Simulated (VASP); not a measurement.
# Sn2GeN2 (R3m) in VASP: single point with PBE

Aim: the single point of Sn2GeN2 with PBE.

All numbers are computed with VASP 6.6.1; they aren't measurements. Logs are shortened: lines on timing, memory, paths and dates and some standing lists are left out, and cuts for length are marked.

## Step 1: The cell of the first run

Symmetry: R3m, No. 160, trigonal system. Conventional cell: a = 4.398 Å, b = 4.398 Å, c = 17.268 Å, α = 90.00°, β = 90.00°, γ = 120.00°. Within 3.1 Å of Sn (site symmetry 3m) lie 4 N at 2.32 to 2.69 Å and 3 Sn at 3.05 Å. Within 3.4 Å of Sn (site symmetry 3m) lie 6 N at 2.61 to 2.66 Å and 3 Ge at 2.83 Å and 3 Sn at 3.05 Å. Within 2.7 Å of Ge (site symmetry 3m) lie 4 N at 2.03 to 2.61 Å. Within 2.7 Å of N (site symmetry 3m) lie 1 Ge at 2.03 Å and 6 Sn at 2.66 to 2.69 Å. N (site symmetry 3m) has 4 Sn at 2.32 to 2.61 Å and 3 Ge at 2.61 Å and 3 N at 2.91 Å within 3.1 Å.

The cell was generated, and may not be a known phase.

## Step 2: Single point, PBE

INCAR

```
PREC = Accurate ; ENCUT = 600
EDIFF = 1E-6 ; ISMEAR = 0
SIGMA = 0.15 ; LREAL = False
LASPH = True ; NELM = 120
ALGO = Normal ; ISIF = 2
LWAVE = False ; LCHARG = False
GGA = PE ; NBANDS = 34
GGA_COMPAT = False
```

KPOINTS

```
regular mesh
0
Gamma
  3 3 3
```

POSCAR

```
Sn2GeN2
1.0
    2.1989234944      1.2695490714      5.7559639805
   -2.1989234944      1.2695490714      5.7559639805
    0.0000000000     -2.5390981429      5.7559639805
Sn Ge N
2 1 2
Direct
    0.8964264315      0.8964264315      0.8964264315
    0.1316456989      0.1316456989      0.1316456989
    0.3931124756      0.3931124756      0.3931124756
    0.5108149958      0.5108149958      0.5108149958
    0.7622006983      0.7622006983      0.7622006983
```

Potentials or basis: VASP PAW PBE potentials, release 64 (Sn_d, Ge_d, N).

On the command line:

```console
$ cat potpaw_PBE.64/Sn_d/POTCAR potpaw_PBE.64/Ge_d/POTCAR potpaw_PBE.64/N/POTCAR > POTCAR
$ mpirun -np 1 vasp_std > vasp.out
```

OUTCAR:

```text
PREC = Accurate
   ENCUT = 600
   EDIFF = 1E-6
   ISMEAR = 0
   LREAL = False
   LASPH = True
   NELM = 120
   ISIF = 2
   GGA = PE

 ion  position               nearest neighbor table
   1  0.896  0.896  0.896-   5 2.32   4 2.69   4 2.69   4 2.69   2 3.05   2 3.05   2 3.05
   2  0.132  0.132  0.132-   5 2.61   5 2.61   5 2.61   4 2.66   4 2.66   4 2.66   3 2.83   3 2.83
                             3 2.83   1 3.05   1 3.05   1 3.05
   3  0.393  0.393  0.393-   4 2.03   2 2.83   2 2.83   2 2.83
   4  0.511  0.511  0.511-   3 2.03   2 2.66   2 2.66   2 2.66   1 2.69   1 2.69   1 2.69
   5  0.762  0.762  0.762-   1 2.32   2 2.61   2 2.61   2 2.61

  LATTYP: Found a trigonal (rhomboedric) cell.
 ALAT       =     6.2911160158
 COS(alpha) =     0.7556598443

  Lattice vectors:

 A1 = (   2.1989234944,   1.2695490714,   5.7559639805)
 A2 = (  -2.1989234944,   1.2695490714,   5.7559639805)
 A3 = (   0.0000000000,  -2.5390981429,   5.7559639805)

Analysis of symmetry for initial positions (statically):
=====================================================================
 Subroutine PRICEL returns:
 Original cell was already a primitive cell.

 Routine SETGRP: Setting up the symmetry group for a
 trigonal (rhombohedral) supercell.

 Subroutine GETGRP returns: Found  6 space group operations
 (whereof  6 operations were pure point group operations)
 out of a pool of 12 trial point group operations.

The static configuration has the point symmetry C_3v.

Analysis of symmetry for dynamics (positions and initial velocities):
=====================================================================
 Subroutine PRICEL returns:
 Original cell was already a primitive cell.

 Routine SETGRP: Setting up the symmetry group for a
 trigonal (rhombohedral) supercell.

 Subroutine GETGRP returns: Found  6 space group operations
 (whereof  6 operations were pure point group operations)
 out of a pool of 12 trial point group operations.

The dynamic configuration has the point symmetry C_3v.

 Subroutine INISYM returns: Found  6 space group operations
 (whereof  6 operations are pure point group operations),
 and found     1 'primitive' translations

----------------------------------------------------------------------------------------

                                     Primitive cell

  volume of cell :      96.4115

  direct lattice vectors                    reciprocal lattice vectors
     2.198923494  1.269549071  5.755963980     0.227383991  0.131280208  0.057910948
    -2.198923494  1.269549071  5.755963980    -0.227383991  0.131280208  0.057910948
     0.000000000 -2.539098143  5.755963980     0.000000000 -0.262560417  0.057910948

  length of vectors
     6.291116016  6.291116016  6.291116016     0.268871067  0.268871067  0.268871067

  position of ions in fractional coordinates (direct lattice)
     0.896426431  0.896426431  0.896426431
     0.131645699  0.131645699  0.131645699
     0.393112476  0.393112476  0.393112476
     0.510814996  0.510814996  0.510814996
     0.762200698  0.762200698  0.762200698

  ion indices of the primitive-cell ions
   primitive index   ion index
                 1           1
                 2           2
                 3           3
                 4           4
                 5           5

----------------------------------------------------------------------------------------

 KPOINTS: regular mesh

Automatic generation of k-mesh.
 Grid dimensions read from file:
 generate k-points for:    3    3    3

 Generating k-lattice:

  Cartesian coordinates                     Fractional coordinates (reciprocal lattice)
     0.075794664  0.043760069  0.019303649     0.333333333 -0.000000000 -0.000000000
    -0.075794664  0.043760069  0.019303649    -0.000000000  0.333333333 -0.000000000
     0.000000000 -0.087520139  0.019303649     0.000000000  0.000000000  0.333333333

  Length of vectors
     0.089623689  0.089623689  0.089623689

  Shift w.r.t. Gamma in fractional coordinates (k-lattice)
     0.000000000  0.000000000  0.000000000

 Subroutine IBZKPT returns following result:
 ===========================================

 Found      6 irreducible k-points:

 Following reciprocal coordinates:
            Coordinates               Weight
  0.000000  0.000000  0.000000      1.000000
  0.333333  0.000000  0.000000      6.000000
  0.333333  0.333333  0.000000      6.000000
 -0.333333  0.333333  0.000000      6.000000
  0.333333  0.333333  0.333333      2.000000
 -0.333333  0.333333  0.333333      6.000000
   k-points           NKPTS =      6   k-points in BZ     NKDIM =      6   number of bands    NBANDS=     34
   number of dos      NEDOS =    301   number of ions     NIONS =      5
   total plane-waves  NPLWV = 125000
   dimension x,y,z NGX =    50 NGY =   50 NGZ =   50
   dimension x,y,z NGXF=   100 NGYF=  100 NGZF=  100
   ions per type =               2   1   2
   NGX,Y,Z   is equivalent  to a cutoff of  13.21, 13.21, 13.21 a.u.
   NGXF,Y,Z  is equivalent  to a cutoff of  26.43, 26.43, 26.43 a.u.
 SYSTEM =  unknown system
   PREC   = accura    normal or accurate (medium, high low for compatibility)
   ISTART =      0    job   : 0-new  1-cont  2-samecut
   ICHARG =      2    charge: 1-file 2-atom 10-const
   ISPIN  =      1    spin polarized calculation?
   LNONCOLLINEAR =      F non collinear calculations
   LSORBIT =      F    spin-orbit coupling
   LASPH  =      T    aspherical Exc in radial PAW
   ENCUT  =  600.0 eV  44.10 Ry    6.64 a.u.  12.56 12.56 12.56*2*pi/ulx,y,z
   NELM   =    120;   NELMIN=  2; NELMDL= -5     # of ELM steps
   EDIFF  = 0.1E-05   stopping-criterion for ELM
   LREAL  =      F    real-space projection
   EDIFFG = 0.1E-04   stopping-criterion for IOM
   NSW    =      0    number of steps for IOM
   IBRION =     -1    ionic relax: 0-MD 1-quasi-New 2-CG
   NFREE  =      0    steps in history (QN), initial steepest desc. (CG)
   ISIF   =      2    stress and relaxation
   ISYM   =      2    0-nonsym 1-usesym 2-fastsym
   POTIM  = 0.5000    time-step for ionic-motion
   TEBEG  =    0.0;   TEEND  =   0.0 temperature during run
   PSTRESS=    0.0 pullay stress
   NELECT =      52.0000    total number of electrons
   NUPDOWN=      -1.0000    fix difference up-down
   EMIN   =  10.00;   EMAX   =-10.00  energy-range for DOS
   EFERMI =   0.00;   METHOD = LEGACY
   ISMEAR =     0;   SIGMA  =   0.15  broadening in eV -4-tet -1-fermi 0-gaus
   EFERMI_NEDOS =   21; number of points for ismear=-14 and -15
   IALGO  =     38    algorithm
   IMIX   =      4    mixing-type and parameters
     AMIX     =   0.40;   BMIX     =  1.00
     AMIX_MAG =   1.60;   BMIX_MAG =  1.00
  volume/ion in A,a.u.               =      19.28       130.12
  Fermi-wavevector in a.u.,A,eV,Ry     =   1.332599  2.518248 24.161516  1.775821
  Thomas-Fermi vector in A             =   2.461522
   LORBIT       =      0    0 simple, 1 ext, 2 COOP (PROOUT), +10 PAW based schemes
   GGA     = PE    functional components
   LHFCALC =     F    Hartree Fock is set to
   AEXX    =    0.0000 exact exchange contribution
   IVDW    =     0    specifies the selected vdW correction
   LEPSILON=     F    determine dielectric tensor
   LRPA    =     F    only Hartree local field effects (RPA)
 non-spin polarized calculation
 Gauss-broadening in eV      SIGMA  =   0.15
  energy-cutoff  :      600.00
  volume of cell :       96.41
 maximum number of plane-waves:      3245
 NGX is ok and might be reduce to    50

 number of electron      52.0000005 magnetization

 Free energy of the ion-electron system (eV)
  ---------------------------------------------------
  ext. energy  EPLUGINS =         0.00000000
  ---------------------------------------------------
  free energy    TOTEN  =       -24.15436176 eV

  energy without entropy =      -24.14505725  energy(sigma->0) =      -24.14970951

 E-fermi :   6.0822     XC(G=0): -10.1383

 val. band max:        6.0736208128   @ k =   0.0000   0.0000   0.0000
 cond. band min:       6.2085763082   @ k =   0.3333   0.3333   0.3333
 fundamental gap:      0.1349554955
 Fermi energy:         6.0822377402

 k-point     1 :       0.0000    0.0000    0.0000
  band No.  band energies     occupation
      1     -18.7413      2.00000
      2     -18.7413      2.00000
      3     -18.6339      2.00000
      4     -18.6339      2.00000
      5     -18.6256      2.00000
      6     -15.6035      2.00000
[... 26 lines left out ...]
     33      12.6650      0.00000
     34      13.1737      0.00000

 k-point     2 :       0.3333    0.0000    0.0000
  band No.  band energies     occupation
      1     -18.7411      2.00000
      2     -18.7396      2.00000
      3     -18.6340      2.00000
      4     -18.6333      2.00000
      5     -18.6247      2.00000
      6     -15.5956      2.00000
[... 26 lines left out ...]
     33      11.7185      0.00000
     34      12.7375      0.00000

 k-point     3 :       0.3333    0.3333    0.0000
  band No.  band energies     occupation
      1     -18.7411      2.00000
      2     -18.7396      2.00000
      3     -18.6340      2.00000
      4     -18.6333      2.00000
      5     -18.6247      2.00000
      6     -15.5964      2.00000
[... 26 lines left out ...]
     33      12.3128      0.00000
     34      12.3518      0.00000

 k-point     4 :      -0.3333    0.3333    0.0000
  band No.  band energies     occupation
      1     -18.7413      2.00000
      2     -18.7385      2.00000
      3     -18.6336      2.00000
      4     -18.6334      2.00000
      5     -18.6243      2.00000
      6     -15.6036      2.00000
[... 26 lines left out ...]
     33      11.8545      0.00000
     34      12.3255      0.00000

 k-point     5 :       0.3333    0.3333    0.3333
  band No.  band energies     occupation
      1     -18.7413      2.00000
      2     -18.7413      2.00000
      3     -18.6338      2.00000
      4     -18.6338      2.00000
      5     -18.6255      2.00000
      6     -15.6043      2.00000
[... 26 lines left out ...]
     33      13.0235      0.00000
     34      13.0330      0.00000

 k-point     6 :      -0.3333    0.3333    0.3333
  band No.  band energies     occupation
      1     -18.7411      2.00000
      2     -18.7396      2.00000
      3     -18.6340      2.00000
      4     -18.6333      2.00000
      5     -18.6247      2.00000
      6     -15.5966      2.00000
[... 26 lines left out ...]
     33      11.6560      0.00000
     34      12.2432      0.00000

------------------------ aborting loop because EDIFF is reached ----------------------------------------

  FORCE on cell =-STRESS in cart. coord.  units (eV):
  Direction    XX          YY          ZZ          XY          YZ          ZX
  --------------------------------------------------------------------------------------
  -------------------------------------------------------------------------------------
  Total        0.0071383      0.0071383      0.3044474      0.0000000     -0.0000000      0.0000000
  in kB        0.1186257      0.1186257      5.0593403      0.0000000     -0.0000000      0.0000000
  external PRESSURE =       1.7655305 kB  Pullay stress =       0.0000000 kB

 VOLUME and BASIS-vectors are now :
 -----------------------------------------------------------------------------
  energy-cutoff  :      600.00
  volume of cell :       96.41
      direct lattice vectors                 reciprocal lattice vectors
     2.198923494  1.269549071  5.755963980     0.227383991  0.131280208  0.057910948
    -2.198923494  1.269549071  5.755963980    -0.227383991  0.131280208  0.057910948
     0.000000000 -2.539098143  5.755963980     0.000000000 -0.262560417  0.057910948

 POSITION                                       TOTAL-FORCE (eV/Angst)
 -----------------------------------------------------------------------------------
      0.00000     -0.00000     15.47939         0.000000     -0.000000      0.018538
      0.00000     -0.00000      2.27324         0.000000     -0.000000      0.002766
      0.00000     -0.00000      6.78822         0.000000      0.000000     -0.009200
      0.00000     -0.00000      8.82070         0.000000      0.000000     -0.002203
      0.00000     -0.00000     13.16160         0.000000      0.000000     -0.009902
 -----------------------------------------------------------------------------------
    total drift:                               -0.000000     -0.000000      0.000509

  FREE ENERGIE OF THE ION-ELECTRON SYSTEM (eV)
  ---------------------------------------------------
  free  energy   TOTEN  =       -24.1543617616 eV

  energy  without entropy=      -24.1450572546  energy(sigma->0) =      -24.14970951
```

It used 44 s of CPU time on 1 thread of Intel(R) Xeon(R) Processor (Emerald Rapids), on a shared host.

Results:

- Free energy: -24.1544 eV
- Pressure: 0.2 GPa
- Largest force: 0.019 eV/Å
- Band gap on the k mesh: 0.14 eV (least direct gap 0.38 eV)

Forces on the atoms (eV/Å):
```
Sn   0.000  0.000  0.019
Sn   0.000  0.000  0.003
Ge   0.000  0.000 -0.009
N    0.000  0.000 -0.002
N    0.000  0.000 -0.010
```

Caveat: the k points lie up to 0.56 Å⁻¹ apart; spin-orbit coupling is left out, which moves the levels of the heavy elements. A k mesh can miss the band edges.
